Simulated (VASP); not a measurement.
# HfB2 (P6/mmm) in VASP: settings compared

The runs below take HfB2 through single point, with PBE, RPBE.

Program: VASP 6.6.1. These are calculated values, not measurements. Logs are shortened: lines on timing, memory, paths and dates and some standing lists are left out, and cuts for length are marked.

### 1 The cell of the first run

Symmetry: P6/mmm, No. 191, hexagonal system. Conventional cell: a = 3.143 Å, b = 3.143 Å, c = 3.473 Å, α = 90.00°, β = 90.00°, γ = 120.00°. Within 3.3 Å of Hf (site symmetry 6/mmm) lie 12 B at 2.51 Å and 6 Hf at 3.14 Å. Within 2.4 Å of B (site symmetry -6m2) lie 3 B at 1.81 Å.

### 2 Single point, PBE

Input file INCAR:

```
PREC = Accurate
ENCUT = 520
EDIFF = 1E-6
ISMEAR = 0
SIGMA = 0.05
LREAL = F
LASPH = T
NELM = 100
ALGO = Normal
ISIF = 2
LWAVE = F
LCHARG = T
GGA = PE
LELF = T
LVHAR = T
NBANDS = 15
```

Input file KPOINTS:

```
regular mesh
0
Gamma
  8 8 8
```

Input file POSCAR:

```
HfB2
1.0
    3.1433302003      0.0000000000      0.0000000000
   -1.5716651001      2.7222038059      0.0000000000
    0.0000000000      0.0000000000      3.4726475530
Hf B
1 2
Direct
    0.0000000000      0.0000000000      0.0000000000
    0.3333333333      0.6666666667      0.5000000000
    0.6666666667      0.3333333333      0.5000000000
```

Potentials or basis: VASP PAW PBE potentials, release 64 (Hf_pv, B).

The run is started by

```sh
cat potpaw_PBE.64/Hf_pv/POTCAR potpaw_PBE.64/B/POTCAR > POTCAR
mpirun -np 1 vasp_std > vasp.out
```

OUTCAR:

```text
PREC = Accurate
   ENCUT = 520
   EDIFF = 1E-6
   ISMEAR = 0
   LREAL = F
   LASPH = T
   NELM = 100
   ISIF = 2
   GGA = PE

 ion  position               nearest neighbor table
   1  0.000  0.000  0.000-   2 2.51   3 2.51   2 2.51   3 2.51   2 2.51   2 2.51   3 2.51   3 2.51
                             3 2.51   3 2.51   2 2.51   2 2.51
   2  0.333  0.667  0.500-   3 1.81   3 1.81   3 1.81   1 2.51   1 2.51   1 2.51   1 2.51   1 2.51
                             1 2.51
   3  0.667  0.333  0.500-   2 1.81   2 1.81   2 1.81   1 2.51   1 2.51   1 2.51   1 2.51   1 2.51
                             1 2.51

  LATTYP: Found a hexagonal cell.
 ALAT       =     3.1433302003
 C/A-ratio  =     1.1047670247

  Lattice vectors:

 A1 = (   3.1433302003,   0.0000000000,   0.0000000000)
 A2 = (  -1.5716651001,   2.7222038059,   0.0000000000)
 A3 = (   0.0000000000,   0.0000000000,   3.4726475530)

Analysis of symmetry for initial positions (statically):
=====================================================================
 Subroutine PRICEL returns:
 Original cell was already a primitive cell.

 Routine SETGRP: Setting up the symmetry group for a
 hexagonal supercell.

 Subroutine GETGRP returns: Found 24 space group operations
 (whereof 24 operations were pure point group operations)
 out of a pool of 24 trial point group operations.

The static configuration has the point symmetry D_6h.

Analysis of symmetry for dynamics (positions and initial velocities):
=====================================================================
 Subroutine PRICEL returns:
 Original cell was already a primitive cell.

 Routine SETGRP: Setting up the symmetry group for a
 hexagonal supercell.

 Subroutine GETGRP returns: Found 24 space group operations
 (whereof 24 operations were pure point group operations)
 out of a pool of 24 trial point group operations.

The dynamic configuration has the point symmetry D_6h.

 Subroutine INISYM returns: Found 24 space group operations
 (whereof 24 operations are pure point group operations),
 and found     1 'primitive' translations

----------------------------------------------------------------------------------------

                                     Primitive cell

  volume of cell :      29.7147

  direct lattice vectors                    reciprocal lattice vectors
     3.143330200  0.000000000  0.000000000     0.318133933  0.183674712  0.000000000
    -1.571665100  2.722203806  0.000000000     0.000000000  0.367349424  0.000000000
     0.000000000  0.000000000  3.472647553     0.000000000  0.000000000  0.287964726

  length of vectors
     3.143330200  3.143330200  3.472647553     0.367349424  0.367349424  0.287964726

  position of ions in fractional coordinates (direct lattice)
     0.000000000  0.000000000  0.000000000
     0.333333333  0.666666667  0.500000000
     0.666666667  0.333333333  0.500000000

  ion indices of the primitive-cell ions
   primitive index   ion index
                 1           1
                 2           2
                 3           3

----------------------------------------------------------------------------------------

 KPOINTS: regular mesh

Automatic generation of k-mesh.
 Grid dimensions read from file:
 generate k-points for:    8    8    8

 Generating k-lattice:

  Cartesian coordinates                     Fractional coordinates (reciprocal lattice)
     0.039766742  0.022959339  0.000000000     0.125000000  0.000000000  0.000000000
     0.000000000  0.045918678  0.000000000     0.000000000  0.125000000  0.000000000
     0.000000000  0.000000000  0.035995591     0.000000000  0.000000000  0.125000000

  Length of vectors
     0.045918678  0.045918678  0.035995591

  Shift w.r.t. Gamma in fractional coordinates (k-lattice)
     0.000000000  0.000000000  0.000000000

 Subroutine IBZKPT returns following result:
 ===========================================

 Found     50 irreducible k-points:

 Following reciprocal coordinates:
            Coordinates               Weight
  0.000000  0.000000  0.000000      1.000000
  0.125000  0.000000  0.000000      6.000000
  0.250000  0.000000  0.000000      6.000000
  0.375000  0.000000  0.000000      6.000000
  0.500000  0.000000  0.000000      3.000000
  0.125000  0.125000  0.000000      6.000000
[... 16 lines left out ...]
  0.250000  0.000000  0.250000     12.000000
  0.375000  0.000000  0.250000     12.000000
 [... further k-points ...]
   k-points           NKPTS =     50   k-points in BZ     NKDIM =     50   number of bands    NBANDS=     15
   number of dos      NEDOS =    301   number of ions     NIONS =      3
   total plane-waves  NPLWV =  16128
   dimension x,y,z NGX =    24 NGY =   24 NGZ =   28
   dimension x,y,z NGXF=    48 NGYF=   48 NGZF=   56
   ions per type =               1   2
   NGX,Y,Z   is equivalent  to a cutoff of  12.69, 12.69, 13.40 a.u.
   NGXF,Y,Z  is equivalent  to a cutoff of  25.39, 25.39, 26.81 a.u.
 SYSTEM =  unknown system
   PREC   = accura    normal or accurate (medium, high low for compatibility)
   ISTART =      0    job   : 0-new  1-cont  2-samecut
   ICHARG =      2    charge: 1-file 2-atom 10-const
   ISPIN  =      1    spin polarized calculation?
   LNONCOLLINEAR =      F non collinear calculations
   LSORBIT =      F    spin-orbit coupling
   LASPH  =      T    aspherical Exc in radial PAW
   ENCUT  =  520.0 eV  38.22 Ry    6.18 a.u.   5.84  5.84  6.46*2*pi/ulx,y,z
   NELM   =    100;   NELMIN=  2; NELMDL= -5     # of ELM steps
   EDIFF  = 0.1E-05   stopping-criterion for ELM
   LREAL  =      F    real-space projection
   EDIFFG = 0.1E-04   stopping-criterion for IOM
   NSW    =      0    number of steps for IOM
   IBRION =     -1    ionic relax: 0-MD 1-quasi-New 2-CG
   NFREE  =      0    steps in history (QN), initial steepest desc. (CG)
   ISIF   =      2    stress and relaxation
   ISYM   =      2    0-nonsym 1-usesym 2-fastsym
   POTIM  = 0.5000    time-step for ionic-motion
   TEBEG  =    0.0;   TEEND  =   0.0 temperature during run
   PSTRESS=    0.0 pullay stress
   NELECT =      16.0000    total number of electrons
   NUPDOWN=      -1.0000    fix difference up-down
   EMIN   =  10.00;   EMAX   =-10.00  energy-range for DOS
   EFERMI =   0.00;   METHOD = LEGACY
   ISMEAR =     0;   SIGMA  =   0.05  broadening in eV -4-tet -1-fermi 0-gaus
   EFERMI_NEDOS =   21; number of points for ismear=-14 and -15
   IALGO  =     38    algorithm
   IMIX   =      4    mixing-type and parameters
     AMIX     =   0.40;   BMIX     =  1.00
     AMIX_MAG =   1.60;   BMIX_MAG =  1.00
  volume/ion in A,a.u.               =       9.90        66.84
  Fermi-wavevector in a.u.,A,eV,Ry     =   1.331857  2.516845 24.134612  1.773844
  Thomas-Fermi vector in A             =   2.460836
   LORBIT       =      0    0 simple, 1 ext, 2 COOP (PROOUT), +10 PAW based schemes
   GGA     = PE    functional components
   LHFCALC =     F    Hartree Fock is set to
   AEXX    =    0.0000 exact exchange contribution
   IVDW    =     0    specifies the selected vdW correction
   LEPSILON=     F    determine dielectric tensor
   LRPA    =     F    only Hartree local field effects (RPA)
 non-spin polarized calculation
 Gauss-broadening in eV      SIGMA  =   0.05
  energy-cutoff  :      520.00
  volume of cell :       29.71
 maximum number of plane-waves:       816
 NGX is ok and might be reduce to    24
   NGX = 11   NGY = 11   NGZ = 13

 number of electron      15.9999998 magnetization

 Free energy of the ion-electron system (eV)
  ---------------------------------------------------
  ext. energy  EPLUGINS =         0.00000000
  ---------------------------------------------------
  free energy    TOTEN  =       -26.39539134 eV

  energy without entropy =      -26.39473148  energy(sigma->0) =      -26.39506141

 E-fermi :   7.6558     XC(G=0): -12.5970

 val. band max:        7.5560208733   @ k =   0.1250   0.0000   0.3750
 cond. band min:       7.6630279140   @ k =   0.1250   0.1250   0.2500
 fundamental gap:      0.1070070407
 Fermi energy:         7.6558044194

 k-point     1 :       0.0000    0.0000    0.0000
  band No.  band energies     occupation
      1     -22.9567      2.00000
      2     -22.4543      2.00000
      3     -22.4543      2.00000
      4      -6.0844      2.00000
      5       4.6861      2.00000
      6       4.7494      2.00000
      7       4.7494      2.00000
      8       4.9142      2.00000
      9      11.6973      0.00000
     10      11.6973      0.00000
     11      12.3644      0.00000
     12      12.3644      0.00000
     13      12.6154      0.00000
     14      12.6338      0.00000
     15      12.6338      0.00000

 k-point     2 :       0.1250    0.0000    0.0000
  band No.  band energies     occupation
      1     -22.9376      2.00000
      2     -22.5716      2.00000
      3     -22.4804      2.00000
      4      -5.7507      2.00000
      5       3.8636      2.00000
      6       4.6409      2.00000
      7       4.7233      2.00000
      8       5.0008      2.00000
      9      10.6203      0.00000
     10      11.4405      0.00000
     11      11.4728      0.00000
     12      12.0247      0.00000
     13      13.4635      0.00000
     14      14.0058      0.00000
     15      14.5388      0.00000

 k-point     3 :       0.2500    0.0000    0.0000
  band No.  band energies     occupation
      1     -22.8912      2.00000
      2     -22.8444      2.00000
      3     -22.5426      2.00000
      4      -4.8243      2.00000
      5       2.0727      2.00000
      6       4.1135      2.00000
      7       4.5683      2.00000
      8       5.4164      2.00000
      9       9.7626      0.00000
     10      10.9887      0.00000
     11      11.4118      0.00000
     12      11.6068      0.00000
     13      13.7302      0.00000
     14      15.3173      0.00000
     15      16.5981      0.00000

 k-point     4 :       0.3750    0.0000    0.0000
  band No.  band energies     occupation
      1     -23.1041      2.00000
      2     -22.8444      2.00000
      3     -22.6041      2.00000
      4      -3.4664      2.00000
      5       0.1503      2.00000
      6       3.7065      2.00000
      7       4.3324      2.00000
      8       5.0794      2.00000
      9      10.2455      0.00000
     10      10.5663      0.00000
     11      11.2105      0.00000
     12      12.6622      0.00000
     13      13.7235      0.00000
     14      17.4103      0.00000
     15      17.4123      0.00000
[... 307 lines left out ...]
 k-point    22 :       0.1250    0.0000    0.2500
  band No.  band energies     occupation
      1     -23.0769      2.00000
      2     -22.5588      2.00000
      3     -22.4692      2.00000
      4      -4.8829      2.00000
      5       1.7828      2.00000
      6       4.2539      2.00000
      7       4.9747      2.00000
      8       7.2093      2.00000
      9       9.1097      0.00000
     10       9.1149      0.00000
     11      11.2022      0.00000
     12      11.6554      0.00000
     13      14.1046      0.00000
     14      14.9393      0.00000
     15      16.0711      0.00000

 k-point    23 :       0.2500    0.0000    0.2500
  band No.  band energies     occupation
      1     -23.0234      2.00000
      2     -22.8264      2.00000
      3     -22.5300      2.00000
      4      -4.1465      2.00000
      5       1.7188      2.00000
      6       3.0341      2.00000
      7       4.1929      2.00000
      8       6.0435      2.00000
      9       9.1386      0.00000
     10      10.0349      0.00000
     11      12.9063      0.00000
     12      13.1232      0.00000
     13      13.4104      0.00000
     14      16.1226      0.00000
     15      17.0775      0.00000

 k-point    24 :       0.3750    0.0000    0.2500
  band No.  band energies     occupation
      1     -23.0835      2.00000
      2     -22.9676      2.00000
      3     -22.5900      2.00000
      4      -3.0927      2.00000
      5       0.0398      2.00000
      6       3.5671      2.00000
      7       3.7144      2.00000
      8       5.0014      2.00000
      9       9.2968      0.00000
     10      11.5071      0.00000
     11      12.8424      0.00000
     12      13.6337      0.00000
     13      14.7174      0.00000
     14      16.2756      0.00000
     15      19.3271      0.00000

 [... further k-points ...]
[... 5 lines left out ...]
  --------------------------------------------------------------------------------------
  -------------------------------------------------------------------------------------
  Total        0.1486800      0.1486800      0.2000231      0.0000000     -0.0000000      0.0000000
  in kB        8.0166307      8.0166307     10.7849816      0.0000000     -0.0000000      0.0000000
  external PRESSURE =       8.9394143 kB  Pullay stress =       0.0000000 kB

 VOLUME and BASIS-vectors are now :
 -----------------------------------------------------------------------------
  energy-cutoff  :      520.00
  volume of cell :       29.71
      direct lattice vectors                 reciprocal lattice vectors
     3.143330200  0.000000000  0.000000000     0.318133933  0.183674712  0.000000000
    -1.571665100  2.722203806  0.000000000     0.000000000  0.367349424  0.000000000
     0.000000000  0.000000000  3.472647553     0.000000000  0.000000000  0.287964726

 POSITION                                       TOTAL-FORCE (eV/Angst)
 -----------------------------------------------------------------------------------
      0.00000      0.00000      0.00000        -0.000000      0.000000      0.000000
     -0.00000      1.81480      1.73632        -0.000000     -0.000000     -0.000000
      1.57167      0.90740      1.73632         0.000000      0.000000      0.000000
 -----------------------------------------------------------------------------------
    total drift:                               -0.000000      0.000000      0.000000

  FREE ENERGIE OF THE ION-ELECTRON SYSTEM (eV)
  ---------------------------------------------------
  free  energy   TOTEN  =       -26.3953913365 eV

  energy  without entropy=      -26.3947314790  energy(sigma->0) =      -26.39506141
```

It took 8.7 s on 1 thread of Intel Xeon 6975P-C (Granite Rapids), shared host; peak memory 0.15 GiB.

Results:

| Quantity | Value |
| --- | --- |
| Free energy | -26.3954 eV |
| Pressure | 0.9 GPa |
| Band gap on the k mesh | zero (band 8 reaches 8.23 eV, above the bottom of band 9 at 7.66 eV) |

Levels at points of the mesh, in eV from the Fermi level:
| k point | band 5 | band 6 | band 7 | band 8 | band 9 | band 10 | band 11 | band 12 |
| --- | --- | --- | --- | --- | --- | --- | --- | --- |
| (0.00, 0.00, 0.00) | -2.97 | -2.91 | -2.91 | -2.74 | 4.04 | 4.04 | 4.71 | 4.71 |
| (0.50, 0.00, 0.00) | -9.05 | -4.09 | -3.43 | -2.85 | 2.13 | 2.75 | 5.60 | 5.72 |
| (0.00, 0.00, 0.50) | -8.35 | -1.20 | -1.20 | 0.30 | 0.30 | 1.02 | 1.02 | 2.31 |
| (0.50, 0.00, 0.50) | -7.49 | -4.97 | -4.69 | -2.66 | 4.00 | 4.22 | 6.26 | 7.26 |

Caveat: spin-orbit coupling is left out, which moves the levels of the heavy elements.

### 3 Single point, RPBE

Input file INCAR:

```
PREC = Accurate
ENCUT = 520
EDIFF = 1E-6
ISMEAR = 0
SIGMA = 0.05
LREAL = False
LASPH = True
NELM = 100
ALGO = Normal
ISIF = 2
LWAVE = False
LCHARG = False
GGA = RP
NBANDS = 15
```

Input file KPOINTS:

```
Automatic mesh
0
Gamma
  8 8 8
```

POSCAR is that of step 2.

Potentials or basis: VASP PAW PBE potentials, release 64 (Hf_pv, B).

The run is started by

```sh
cat potpaw_PBE.64/Hf_pv/POTCAR potpaw_PBE.64/B/POTCAR > POTCAR
mpirun -np 1 vasp_std > vasp.out
```

It took 8.3 s on 1 thread of Intel Xeon 6975P-C (Granite Rapids), shared host; peak memory 0.15 GiB.

The run converged. Its results:

- Free energy: -25.2739 eV
- Pressure: 5.0 GPa
- Band gap on the k mesh: zero (band 8 reaches 8.34 eV, above the bottom of band 9 at 7.78 eV)

Levels at points of the mesh, in eV from the Fermi level:
| k point | band 5 | band 6 | band 7 | band 8 | band 9 | band 10 | band 11 | band 12 |
| --- | --- | --- | --- | --- | --- | --- | --- | --- |
| (0.00, 0.00, 0.00) | -2.98 | -2.91 | -2.91 | -2.77 | 4.05 | 4.05 | 4.73 | 4.73 |
| (0.50, 0.00, 0.00) | -9.12 | -4.10 | -3.45 | -2.86 | 2.12 | 2.75 | 5.60 | 5.73 |
| (0.00, 0.00, 0.50) | -8.37 | -1.21 | -1.21 | 0.30 | 0.30 | 1.03 | 1.03 | 2.33 |
| (0.50, 0.00, 0.50) | -7.55 | -4.98 | -4.70 | -2.70 | 3.94 | 4.24 | 6.27 | 7.26 |

Caveat: the PAW data sets were made with another functional, which shifts forces and pressure a little; spin-orbit coupling is left out, which moves the levels of the heavy elements.
